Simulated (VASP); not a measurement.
Crystal: TiAs.

```
Ti As
1.0
     3.58633    0.00000    0.00000
     0.00000    3.58633    0.00000
     0.00000    0.00000    2.80932
Ti As
1 1
Direct
  0.00000 0.00000 0.00000
  0.50000 0.50000 0.00000
```

Base run:

| Item | Value |
| --- | --- |
| Program | VASP 6.6.1 |
| Functional | PBEsol |
| Potentials or basis | VASP PAW PBE potentials, release 64 (Ti_sv, As) |
| Cutoff | 500 eV |
| k mesh | 8 × 8 × 9 |
| Occupations | fermi-dirac, width 0.05 eV |
| Spin | no spin polarisation |

Its results: band gap on the k mesh zero (an odd number of electrons rules out a gap without spin polarisation); pressure 0.7 GPa.

Problem. After a change of settings the same cell gave: band gap on the k mesh zero (an odd number of electrons rules out a gap without spin polarisation); pressure 4.6 GPa. Which change was it?
A. functional from PBEsol to BLYP
B. functional from PBEsol to r2SCAN; cutoff from 500 eV to 550 eV
C. functional from PBEsol to RPBE

Solution. B.

Caveats: the PAW data sets were made with another functional, which shifts forces and pressure a little; an odd number of electrons without spin polarisation forces a metal; a magnetic or distorted state may lie lower; the cell stands under pressure (at least some runs).

Wall time of the runs with 2 atoms in the input: PBEsol single point, 29 s; PBE single point (4 runs), 30 to 69 s each; RPBE single point, 39 s; BLYP single point, 51 s; r2SCAN single point, 3 min. They ran on one MPI rank of Intel Xeon 8481C. Launch command: `mpirun -np 1 vasp_std > vasp.out`. Each time covers all that its run computed. The hosts were shared with other jobs.
